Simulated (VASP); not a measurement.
Input of a VASP 6.6.1 run:

INCAR

```
SYSTEM = Ga27As27H
PREC     = Accurate       ! precision mode
ENCUT    = 520            ! plane-wave cutoff, eV
EDIFF    = 1E-7           ! SCF threshold, eV
ISMEAR   = 0              ! smearing method
SIGMA    = 0.05           ! smearing width, eV
LREAL    = Auto         
LASPH    = .TRUE.         ! aspherical terms in the spheres
NELM     = 150            ! most SCF steps
ALGO     = Normal         ! electronic algorithm
ISIF     = 2              ! what is computed and relaxed
LWAVE    = .FALSE.        ! write WAVECAR
LCHARG   = .FALSE.        ! write CHGCAR
ISPIN    = 2              ! spin polarisation
MAGMOM   = 0 0 0 0 0 0 0 0 0 0 0.01 0.01 0 0 0 0 0 0.01 0 0.01 0 0 0 0.05 0 0.01 0.01 0 0.01 0.01 0.01 0 0.01 0 0 0.02 0.01 0 0.01 0 0 0.02 0 0.01 0.01 0.01 0.01 0.01 0.01 0.02 0.02 0.02 0.01 0.02 0.01 ! initial moments
LORBIT   = 11             ! projections on sites
GGA      = PE             ! functional
NBANDS   = 280            ! bands
NCORE    = 4
```

File KPOINTS:

```
regular mesh
0
G
  1 1 1
  0 0 0
```

The input POSCAR:

```
Ga27As27H
1.0
    0.0000000000      8.4805500000      8.4805500000
    8.4805500000      0.0000000000      8.4805500000
    8.4805500000      8.4805500000      0.0000000000
Ga As H
27 27 1
Direct
   -0.0017217110      0.0063035651     -0.0011347560
   -0.0015626584      0.0062336559      0.3313567977
    0.0137404170     -0.0018891066      0.6615869876
   -0.0023706667      0.3408974211     -0.0018555434
    0.0000300088      0.3386655503      0.3317487315
   -0.0001162282      0.3387181662      0.6645349744
   -0.0018221712      0.6735706091     -0.0014371688
   -0.0021073619      0.6727191971      0.3322302091
   -0.0018989899      0.6734737714      0.6646360320
    0.3309478255      0.0062357018     -0.0011224494
    0.3334560291      0.0019852341      0.3341486399
    0.3335147922      0.0019539237      0.6653500242
    0.3311130896      0.3388607401      0.0004803758
    0.3319050421      0.3381227209      0.3324120098
    0.3312179901      0.3386433903      0.6645069389
    0.3314473918      0.6727383581     -0.0016268716
    0.3316702132      0.6728398967      0.3320570087
    0.3394656911      0.6624030781      0.6666025520
    0.6609349320     -0.0018357895      0.0142902621
    0.6647516979      0.0020098940      0.3341244754
    0.6609637525     -0.0018610473      0.6615341970
    0.6640574511      0.3386334641      0.0005648110
    0.6639809621      0.3386981920      0.3317422079
    0.6696399789      0.3250894904      0.6701102650
    0.6641097609      0.6737090573     -0.0014621825
    0.6659842349      0.6624422136      0.3400726509
    0.6659681569      0.6623879686      0.6664036360
    0.0810244598      0.0909220287      0.0814413813
    0.0839905901      0.0888897743      0.4132392219
    0.0840335262      0.0889531642      0.7487736923
    0.0811161608      0.4237610777      0.0817491839
    0.0822853038      0.4226839058      0.4150090705
    0.0812305413      0.4236814160      0.7481934494
    0.0813426125      0.7567648111      0.0821298299
    0.0815684221      0.7566911711      0.4146845150
    0.0917194091      0.7465064084      0.7482518021
    0.4125842644      0.0890260469      0.0845942641
    0.4154157140      0.0875543446      0.4159801793
    0.4126637005      0.0888745013      0.7487929147
    0.4145031373      0.4226947343      0.0827820823
    0.4144422219      0.4227535402      0.4149255313
    0.4218512040      0.4101899137      0.7514116736
    0.4141414422      0.7566733480      0.0819237522
    0.4173490063      0.7507644836      0.4179369618
    0.4173556030      0.7507502426      0.7489244212
    0.7481609428      0.0888815164      0.0846499179
    0.7483008135      0.0888914887      0.4132059481
    0.7785321427     -0.0018144496      0.7791224595
    0.7476456210      0.4238545198      0.0817582738
    0.7509372176      0.4101998311      0.4223392882
    0.7508597300      0.4101916499      0.7515088969
    0.7478331957      0.7465866322      0.0922638463
    0.7484287635      0.7508359669      0.4178277647
    0.7477935533      0.7465840008      0.7482406195
    0.8316428574      0.8387956491      0.8323077403
```

Potentials or basis: VASP PAW PBE potentials, release 64 (Ga_d, As, H).

Run with:

```console
$ cat potpaw_PBE.64/Ga_d/POTCAR potpaw_PBE.64/As/POTCAR potpaw_PBE.64/H/POTCAR > POTCAR
$ mpirun -np 4 vasp_gam > vasp.out
```

Q: Predict the pressure.

A: 5.7 GPa.

Q: Predict the largest force.

A: 0.073 eV/Å.

Q: Estimate the site moments.

A: Ga +0.00, +0.01, +0.02, +0.08 (each value once); As +0.00, +0.01, +0.02 (each value once); H +0.01 μB.

Forces on the atoms (eV/Å):
```
Ga   0.000  0.016 -0.003
Ga  -0.010  0.002 -0.007
Ga   0.003 -0.006 -0.003
Ga   0.008 -0.004  0.002
Ga   0.003 -0.008  0.006
Ga   0.003  0.001  0.011
Ga   0.000  0.000 -0.008
Ga  -0.003  0.004  0.006
Ga  -0.003  0.001 -0.003
Ga  -0.001  0.006 -0.014
Ga  -0.010 -0.008 -0.002
Ga   0.009  0.006 -0.001
Ga   0.004 -0.002 -0.003
Ga   0.010 -0.002  0.009
Ga   0.004 -0.010  0.005
Ga   0.010  0.012  0.000
Ga  -0.006 -0.003 -0.005
Ga  -0.007 -0.005 -0.013
Ga   0.001 -0.006  0.001
Ga  -0.002  0.007  0.011
Ga   0.003  0.003  0.007
Ga   0.014 -0.003  0.004
Ga   0.001 -0.009  0.003
Ga  -0.011  0.007 -0.013
Ga  -0.002  0.006 -0.008
Ga  -0.017 -0.003 -0.002
Ga   0.007  0.021  0.003
As   0.005 -0.011  0.004
As   0.008  0.001 -0.003
As   0.002 -0.001 -0.007
As   0.000  0.011  0.006
As   0.001 -0.002 -0.009
As  -0.005 -0.001  0.000
As  -0.009 -0.006  0.004
As   0.004 -0.001 -0.003
As   0.001  0.002  0.016
As  -0.002  0.001  0.003
As   0.004  0.000  0.001
As  -0.003  0.002  0.002
As  -0.007 -0.003  0.000
As  -0.005  0.003 -0.002
As  -0.012  0.005  0.002
As   0.002  0.000  0.009
As   0.002  0.001  0.003
As  -0.002 -0.008  0.016
As  -0.006 -0.001  0.008
As   0.003  0.001  0.000
As   0.042 -0.042  0.042
As  -0.005  0.000 -0.005
As   0.007  0.010 -0.012
As  -0.009 -0.002  0.002
As   0.010 -0.005 -0.008
As   0.010 -0.001 -0.009
As  -0.008 -0.009 -0.008
H   -0.037  0.036 -0.037
```

Caveat: the k points lie up to 0.64 Å⁻¹ apart.

The PBE single point behind this (55 atoms in its input) took 12 min of wall time on 4 MPI ranks of Intel Xeon Platinum 8259CL (Skylake/Cascade Lake). The host was shared with other jobs, which can slow a run.
